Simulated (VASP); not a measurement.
Write the native input for VASP 6.6.1 that does the following.

| Quantity | Value |
| --- | --- |
| Task | single point |
| Functional | PBE |
| Dispersion | D3(BJ) |
| Potentials or basis | VASP PAW PBE potentials, release 64 (Hf_pv, Te, H) |
| Cutoff | 400 eV |
| k mesh | 9 × 9 × 1 |
| Occupations | gaussian, width 0.1 eV |
| Spin | collinear spin |
| Starting moments | [1.0, 3.0, 3.0, 1.0] μB |
| Dipole correction | yes |
| Further INCAR settings | ALGO = Normal; EDIFF = 1e-06; NBANDS = 24; NELMDL = -8 |

The structure of HfTe2H lies in POSCAR:

```
HfTe2H
1.0
    3.9048266016      0.0000000000      0.0000000000
   -1.9524133008      3.3816790344      0.0000000000
    0.0000000000      0.0000000000     20.8899903394
Hf Te H
1 2 1
Direct
    0.0000000000      0.0000000000      0.2774053542
    0.3333333333      0.6666666667      0.3633314432
    0.6666666667      0.3333333333      0.1914792652
    0.5000000000      1.0000000000      0.5213018370
```

The input as run:

INCAR

```
SYSTEM = HfTe2H
  PREC = Accurate
  ENCUT = 400
  EDIFF = 1E-6
  ISMEAR = 0
  SIGMA = 0.1
  LREAL = .False.
  LASPH = .True.
  NELM = 200
  ALGO = Normal
  ISIF = 2
  LWAVE = .False.
  LCHARG = .False.
  ISPIN = 2
  MAGMOM = 1 3 3 1
  LORBIT = 11
  LMAXMIX = 4
  LDIPOL = .True.
  IDIPOL = 3
  DIPOL = 0.5 0.5 0.338
  GGA = PE
  IVDW = 12
  NBANDS = 24
  GGA_COMPAT = .False.
  NELMDL = -8
```

KPOINTS

```
Automatic mesh
0
Gamma
  9 9 1
  0 0 0
```

Potentials or basis: VASP PAW PBE potentials, release 64 (Hf_pv, Te, H).

Run with:

```bash
$ cat potpaw_PBE.64/Hf_pv/POTCAR potpaw_PBE.64/Te/POTCAR potpaw_PBE.64/H/POTCAR > POTCAR
$ mpirun -np 1 vasp_std > vasp.out
```

Results of the run:

```
Largest force                                         : 0.048 eV/Å
Band gap on the k mesh                                : zero (filled and empty bands overlap)
Net moment                                            : 0.99 μB per cell
Site moments                                          : Hf +0.00; Te +0.01, +0.00; H +0.38 μB
Valence electrons inside the program's atomic spheres : Hf 8.16; Te 3.46; H 0.38
Dispersion energy per atom                            : -0.239 eV
```

Caveat: spin-orbit coupling is left out, which moves the levels of the heavy elements.

Run time: 12 min on 1 thread of Oxide Virtual Turin-like Processor (shared host), peak memory 0.5 GiB.
